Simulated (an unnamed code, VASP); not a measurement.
# ZnS: VASP beside the unnamed code

```
CELL_PARAMETERS angstrom
3.78224 0.00000 0.00000
-1.89112 3.27551 0.00000
0.00000 0.00000 6.20818
ATOMIC_POSITIONS crystal
Zn 0.33333 0.66667 0.00044
Zn 0.66667 0.33333 0.50044
S 0.33333 0.66667 0.37456
S 0.66667 0.33333 0.87456
```

Change from the starting cell: polar distortion scaled by 1.00.

Alike in both runs: task single point; functional LDA; k mesh 9 × 9 × 6; no spin polarisation.

```csv
,VASP,unnamed code
version,VASP 6.6.1,unnamed code
potentials or method,"VASP PAW LDA potentials, release 64 (Zn, S), cutoff 520 eV","scalar-relativistic, plane waves, PAW"
occupations,"gaussian, width 0.01 eV",fixed
valence electrons in the cell,36,36
```

The unnamed code gave:

* gap on the k mesh at the Fermi level (eV): 2.03
* least direct gap on the mesh (eV): 2.03
* pressure (GPa): -2.7

Question: Which values does VASP return?

Answer: gap on the k mesh at the Fermi level (eV): 2.07; least direct gap on the mesh (eV): 2.07; pressure (GPa): -2.5.

LDA's correlation is that of Perdew and Zunger in VASP and of Perdew and Wang (1992) in the unnamed code.

How long it took:

- unnamed code: 22 s of wall time on 4 threads of an AMD EPYC (Zen 3), started by `dft run input.yaml --threads 4 --pin off --max-ram 10240MiB --backend cpu --events-out ev --progress --plain --runs-dir out`.

Each time is that of a single run on a host shared with other jobs, which can slow it. A run may also have computed things that aren't shown. The unnamed code was a development build. These times show the scale of the cost.
